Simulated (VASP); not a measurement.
# WSeS in VASP: notebook

Runs on WSeS. Level: PBE+D3(BJ). Tasks: single point.

Everything below comes from runs of VASP 6.6.1. Logs are shortened: lines on timing, memory, paths and dates and some standing lists are left out, and cuts for length are marked.

## 1. The cell of the first run

The cell holds a slab with vacuum, 3 atoms: a = 3.307 Å, b = 3.307 Å, c = 32.000 Å, α = 90.00°, β = 90.00°, γ = 120.00°.

## 2. Single point, PBE+D3(BJ)

INCAR

```
SYSTEM = WSeS
PREC = Accurate ; ENCUT = 400
EDIFF = 1E-6 ; ISMEAR = 0
SIGMA = 0.02 ; LREAL = .False.
LASPH = .True. ; NELM = 120
ALGO = Normal ; ISIF = 2
LWAVE = .False. ; LCHARG = .False.
LDIPOL = .True. ; IDIPOL = 3
DIPOL = 0.5 0.5 0.500 ; GGA = PE
IVDW = 12 ; NBANDS = 20
GGA_COMPAT = .False. ; NELMDL = -8
```

KPOINTS

```
regular mesh
0
Gamma
  12 12 1
  0 0 0
```

POSCAR

```
WSeS
1.0
    3.3070000000      0.0000000000      0.0000000000
   -1.6535000000      2.8639460103      0.0000000000
    0.0000000000      0.0000000000     32.0000000000
W S Se
1 1 1
Direct
    0.0000000000      0.0000000000      0.5018326433
    0.3333333333      0.6666666667      0.5500367988
    0.3333333333      0.6666666667      0.4481305488
```

Potentials or basis: VASP PAW PBE potentials, release 64 (W_sv, S, Se).

On the command line:

```sh
$ cat potpaw_PBE.64/W_sv/POTCAR potpaw_PBE.64/S/POTCAR potpaw_PBE.64/Se/POTCAR > POTCAR
$ mpirun -np 1 vasp_std > vasp.out
```

OUTCAR:

```text
SYSTEM = WSeS
   PREC = Accurate
   ENCUT = 400
   EDIFF = 1E-6
   ISMEAR = 0
   LREAL = .False.
   LASPH = .True.
   NELM = 120
   ISIF = 2
   GGA = PE
   IVDW = 12
   NELMDL = -8
 IVDW          = 12

 ion  position               nearest neighbor table
   1  0.000  0.000  0.502-   2 2.45   2 2.45   2 2.45   3 2.57   3 2.57   3 2.57
   2  0.333  0.667  0.550-   1 2.45   1 2.45   1 2.45
   3  0.333  0.667  0.448-   1 2.57   1 2.57   1 2.57

  LATTYP: Found a hexagonal cell.
 ALAT       =     3.3070000000
 C/A-ratio  =     9.6764439069

  Lattice vectors:

 A1 = (   3.3070000000,   0.0000000000,   0.0000000000)
 A2 = (  -1.6535000000,   2.8639460103,   0.0000000000)
 A3 = (   0.0000000000,   0.0000000000,  32.0000000000)

Analysis of symmetry for initial positions (statically):
=====================================================================
 Subroutine PRICEL returns:
 Original cell was already a primitive cell.

 Routine SETGRP: Setting up the symmetry group for a
 hexagonal supercell.

 Subroutine GETGRP returns: Found  6 space group operations
 (whereof  6 operations were pure point group operations)
 out of a pool of 24 trial point group operations.

The static configuration has the point symmetry C_3v.

Analysis of symmetry for dynamics (positions and initial velocities):
=====================================================================
 Subroutine PRICEL returns:
 Original cell was already a primitive cell.

 Routine SETGRP: Setting up the symmetry group for a
 hexagonal supercell.

 Subroutine GETGRP returns: Found  6 space group operations
 (whereof  6 operations were pure point group operations)
 out of a pool of 24 trial point group operations.

The dynamic configuration has the point symmetry C_3v.

 Subroutine INISYM returns: Found  6 space group operations
 (whereof  6 operations are pure point group operations),
 and found     1 'primitive' translations

----------------------------------------------------------------------------------------

                                     Primitive cell

  volume of cell :     303.0742

  direct lattice vectors                    reciprocal lattice vectors
     3.307000000  0.000000000  0.000000000     0.302388872  0.174584297  0.000000000
    -1.653500000  2.863946010  0.000000000     0.000000000  0.349168593  0.000000000
     0.000000000  0.000000000 32.000000000     0.000000000  0.000000000  0.031250000

  length of vectors
     3.307000000  3.307000000 32.000000000     0.349168593  0.349168593  0.031250000

  position of ions in fractional coordinates (direct lattice)
     0.000000000  0.000000000  0.501832643
     0.333333333  0.666666667  0.550036799
     0.333333333  0.666666667  0.448130549

  ion indices of the primitive-cell ions
   primitive index   ion index
                 1           1
                 2           2
                 3           3

----------------------------------------------------------------------------------------

 KPOINTS: regular mesh

Automatic generation of k-mesh.
 Grid dimensions read from file:
 generate k-points for:   12   12    1

 Generating k-lattice:

  Cartesian coordinates                     Fractional coordinates (reciprocal lattice)
     0.025199073  0.014548691  0.000000000     0.083333333 -0.000000000  0.000000000
     0.000000000  0.029097383  0.000000000     0.000000000  0.083333333  0.000000000
     0.000000000  0.000000000  0.031250000     0.000000000  0.000000000  1.000000000

  Length of vectors
     0.029097383  0.029097383  0.031250000

  Shift w.r.t. Gamma in fractional coordinates (k-lattice)
     0.000000000  0.000000000  0.000000000

 Subroutine IBZKPT returns following result:
 ===========================================

 Found     19 irreducible k-points:

 Following reciprocal coordinates:
            Coordinates               Weight
  0.000000  0.000000  0.000000      1.000000
  0.083333  0.000000  0.000000      6.000000
  0.166667 -0.000000  0.000000      6.000000
  0.250000 -0.000000  0.000000      6.000000
  0.333333 -0.000000  0.000000      6.000000
  0.416667 -0.000000  0.000000      6.000000
[... 11 lines left out ...]
  0.333333  0.250000  0.000000     12.000000
  0.333333  0.333333  0.000000      2.000000
   k-points           NKPTS =     19   k-points in BZ     NKDIM =     19   number of bands    NBANDS=     20
   number of dos      NEDOS =    301   number of ions     NIONS =      3
   total plane-waves  NPLWV = 120960
   dimension x,y,z NGX =    24 NGY =   24 NGZ =  210
   dimension x,y,z NGXF=    48 NGYF=   48 NGZF=  420
   ions per type =               1   1   1
   NGX,Y,Z   is equivalent  to a cutoff of  12.07, 12.07, 10.91 a.u.
   NGXF,Y,Z  is equivalent  to a cutoff of  24.13, 24.13, 21.82 a.u.
 SYSTEM =  WSeS
   PREC   = accura    normal or accurate (medium, high low for compatibility)
   ISTART =      0    job   : 0-new  1-cont  2-samecut
   ICHARG =      2    charge: 1-file 2-atom 10-const
   ISPIN  =      1    spin polarized calculation?
   LNONCOLLINEAR =      F non collinear calculations
   LSORBIT =      F    spin-orbit coupling
   LASPH  =      T    aspherical Exc in radial PAW
   ENCUT  =  400.0 eV  29.40 Ry    5.42 a.u.   5.39  5.39 52.18*2*pi/ulx,y,z
   NELM   =    120;   NELMIN=  2; NELMDL= -8     # of ELM steps
   EDIFF  = 0.1E-05   stopping-criterion for ELM
   LREAL  =      F    real-space projection
   EDIFFG = 0.1E-04   stopping-criterion for IOM
   NSW    =      0    number of steps for IOM
   IBRION =     -1    ionic relax: 0-MD 1-quasi-New 2-CG
   NFREE  =      0    steps in history (QN), initial steepest desc. (CG)
   ISIF   =      2    stress and relaxation
   ISYM   =      2    0-nonsym 1-usesym 2-fastsym
   POTIM  = 0.5000    time-step for ionic-motion
   TEBEG  =    0.0;   TEEND  =   0.0 temperature during run
   PSTRESS=    0.0 pullay stress
   NELECT =      26.0000    total number of electrons
   NUPDOWN=      -1.0000    fix difference up-down
   EMIN   =  10.00;   EMAX   =-10.00  energy-range for DOS
   EFERMI =   0.00;   METHOD = LEGACY
   ISMEAR =     0;   SIGMA  =   0.02  broadening in eV -4-tet -1-fermi 0-gaus
   EFERMI_NEDOS =   21; number of points for ismear=-14 and -15
   IALGO  =     38    algorithm
   IMIX   =      4    mixing-type and parameters
     AMIX     =   0.40;   BMIX     =  1.00
     AMIX_MAG =   1.60;   BMIX_MAG =  1.00
  volume/ion in A,a.u.               =     101.02       681.75
  Fermi-wavevector in a.u.,A,eV,Ry     =   0.722021  1.364421  7.092905  0.521314
  Thomas-Fermi vector in A             =   1.811877
   LORBIT       =      0    0 simple, 1 ext, 2 COOP (PROOUT), +10 PAW based schemes
   GGA     = PE    functional components
   LHFCALC =     F    Hartree Fock is set to
   AEXX    =    0.0000 exact exchange contribution
   IVDW    =    12    specifies the selected vdW correction
   LEPSILON=     F    determine dielectric tensor
   LRPA    =     F    only Hartree local field effects (RPA)
 non-spin polarized calculation
 Gauss-broadening in eV      SIGMA  =   0.02
  energy-cutoff  :      400.00
  volume of cell :      303.07
 maximum number of plane-waves:      5625
 NGX is ok and might be reduce to    24
   NGX = 11   NGY = 11   NGZ =105

 number of electron      25.9999997 magnetization

 dipolmoment           0.000000      0.000000      0.036428 electrons x Angstroem

 Free energy of the ion-electron system (eV)
  ---------------------------------------------------
  ext. energy  EPLUGINS =         0.00000000
  ---------------------------------------------------
  free energy    TOTEN  =       -22.58428403 eV

  energy without entropy =      -22.58428403  energy(sigma->0) =      -22.58428403

 E-fermi :  -3.0718     XC(G=0):  -2.4468

 val. band max:       -3.1956452851   @ k =   0.0000   0.0000   0.0000
 cond. band min:      -1.6795999139   @ k =   0.3333   0.3333   0.0000
 fundamental gap:      1.5160453713
 Fermi energy:        -3.0717560844

 k-point     1 :       0.0000    0.0000    0.0000
  band No.  band energies     occupation
      1     -77.3502      2.00000
      2     -41.5317      2.00000
      3     -41.4478      2.00000
      4     -41.4478      2.00000
      5     -17.7167      2.00000
      6     -16.3013      2.00000
[... 12 lines left out ...]
     19       1.8019      0.00000
     20       2.0989      0.00000

 k-point     2 :       0.0833    0.0000    0.0000
  band No.  band energies     occupation
      1     -77.3496      2.00000
      2     -41.5291      2.00000
      3     -41.4624      2.00000
      4     -41.4512      2.00000
      5     -17.6179      2.00000
      6     -16.2568      2.00000
[... 12 lines left out ...]
     19       2.0444      0.00000
     20       2.2404      0.00000

 k-point     3 :       0.1667   -0.0000    0.0000
  band No.  band energies     occupation
      1     -77.3479      2.00000
      2     -41.5219      2.00000
      3     -41.5022      2.00000
      4     -41.4606      2.00000
      5     -17.3353      2.00000
      6     -16.1307      2.00000
[... 12 lines left out ...]
     19       2.5255      0.00000
     20       2.6455      0.00000

 k-point     4 :       0.2500   -0.0000    0.0000
  band No.  band energies     occupation
      1     -77.3455      2.00000
      2     -41.5561      2.00000
      3     -41.5121      2.00000
      4     -41.4735      2.00000
      5     -16.9135      2.00000
      6     -15.9460      2.00000
[... 314 lines left out ...]
 k-point    18 :       0.3333    0.2500    0.0000
  band No.  band energies     occupation
      1     -77.3400      2.00000
      2     -41.6254      2.00000
      3     -41.5610      2.00000
      4     -41.4888      2.00000
      5     -15.6790      2.00000
      6     -15.4117      2.00000
[... 12 lines left out ...]
     19       4.0262      0.00000
     20       5.4297      0.00000

 k-point    19 :       0.3333    0.3333    0.0000
  band No.  band energies     occupation
      1     -77.3397      2.00000
      2     -41.6085      2.00000
      3     -41.5869      2.00000
      4     -41.4875      2.00000
      5     -15.5999      2.00000
      6     -15.3734      2.00000
[... 12 lines left out ...]
     19       3.3856      0.00000
     20       5.8051      0.00000

------------------------ aborting loop because EDIFF is reached ----------------------------------------

 vacuum level on the upper side and lower side of the slab       (xc-potential included)         0.332        -0.351

 Edisp (eV)   -0.91940

 E8    (eV) :    -0.4257

  FORCE on cell =-STRESS in cart. coord.  units (eV):
  Direction    XX          YY          ZZ          XY          YZ          ZX
  --------------------------------------------------------------------------------------
  -------------------------------------------------------------------------------------
  Total      -2.88954    -2.88954    -1.68235    -0.00000     0.00000     0.00000
  in kB     -15.27531   -15.27531    -8.89362    -0.00000     0.00000     0.00000
  external pressure =      -13.15 kB  Pullay stress =        0.00 kB

 VOLUME and BASIS-vectors are now :
 -----------------------------------------------------------------------------
  energy-cutoff  :      400.00
  volume of cell :      303.07
      direct lattice vectors                 reciprocal lattice vectors
     3.307000000  0.000000000  0.000000000     0.302388872  0.174584297  0.000000000
    -1.653500000  2.863946010  0.000000000     0.000000000  0.349168593  0.000000000
     0.000000000  0.000000000 32.000000000     0.000000000  0.000000000  0.031250000

 POSITION                                       TOTAL-FORCE (eV/Angst)
 -----------------------------------------------------------------------------------
      0.00000      0.00000     16.05864        -0.000000      0.000000      0.037409
     -0.00000      1.90930     17.60118         0.000000     -0.000000     -0.527980
     -0.00000      1.90930     14.34018        -0.000000      0.000000      0.490571
 -----------------------------------------------------------------------------------
    total drift:                                0.000000     -0.000000      0.000454

  FREE ENERGIE OF THE ION-ELECTRON SYSTEM (eV)
  ---------------------------------------------------
  free  energy   TOTEN  =       -23.5036827456 eV

  energy  without entropy=      -23.5036827456  energy(sigma->0) =      -23.50368275

 vacuum level on the upper side and lower side of the slab         2.560         1.864
```

Run time: 3.7 min. Hardware: 1 thread of Intel Xeon 8481C, shared host; peak memory 0.39 GiB.

What came out:

```yaml
Free_energy: -23.5037 eV
Largest_force: 0.528 eV/Å
Band_gap_on_the_k_mesh: 1.52 eV (least direct gap 1.54 eV)
Dispersion_energy_per_atom: -0.306 eV
```

Forces in eV/Å, atoms in the order of the input:
```
W    0.000  0.000  0.037
S    0.000  0.000 -0.528
Se   0.000  0.000  0.491
```

Caveat: spin-orbit coupling is left out, which moves the levels of the heavy elements.

(Continued in part 2 of 2.)
